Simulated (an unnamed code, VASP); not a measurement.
Two plane-wave programs on Sc3BN4

```
B Sc N
1.0
     3.38772    0.00000    0.00000
    -1.69386    2.93385    0.00000
     0.00000    0.00000   10.09085
B Sc N
1 3 4
Direct
  0.33333 0.66667 0.02222
  0.33333 0.66667 0.48950
  0.66667 0.33333 0.21375
  0.66667 0.33333 0.76608
  0.33333 0.66667 0.16286
  0.33333 0.66667 0.69695
  0.66667 0.33333 0.42258
  0.66667 0.33333 0.97606
```

Alike in both runs: task single point; functional r2SCAN; k mesh 12 × 12 × 4; no spin polarisation.

|  | VASP | unnamed code |
| --- | --- | --- |
| version | VASP 6.6.1 | unnamed code |
| potentials or method | VASP PAW PBE potentials, release 64 (B, Sc_sv, N) | plane waves, PAW |
| plane-wave cutoff (eV) | 520 | 500 |
| occupations | gaussian, width 0.01 eV | fixed |
| valence electrons in the cell | 56 | 56 |

The unnamed code gave:

- gap on the k mesh at the Fermi level (eV): 2.09
- pressure (GPa): 0.0
- traceless stress, the component that is largest in VASP (GPa): -0.01
- rms of the force components (eV/Å): 0.000

**Question.** Which values does VASP return?

**Answer.** gap on the k mesh at the Fermi level (eV): 2.09; pressure (GPa): 1.2; traceless stress, the component that is largest in VASP (GPa): -0.06; rms of the force components (eV/Å): 0.020.

VASP's potentials were made for PBE, not for r2SCAN. Atom by atom the forces differ by 0.020 eV/Å (rms over components).

Cost of the runs:

- unnamed code: 57 s of wall time on 2 threads of an Arm Neoverse N1, started by `dft run input.yaml --threads 2 --pin off --max-ram 3686MiB --backend cpu --events-out ev --progress --plain --runs-dir out`.

Each time is that of a single run on a host shared with other jobs, which can slow it. A time includes anything else that the run computed. The unnamed code was a development build. These times show the scale of the cost.
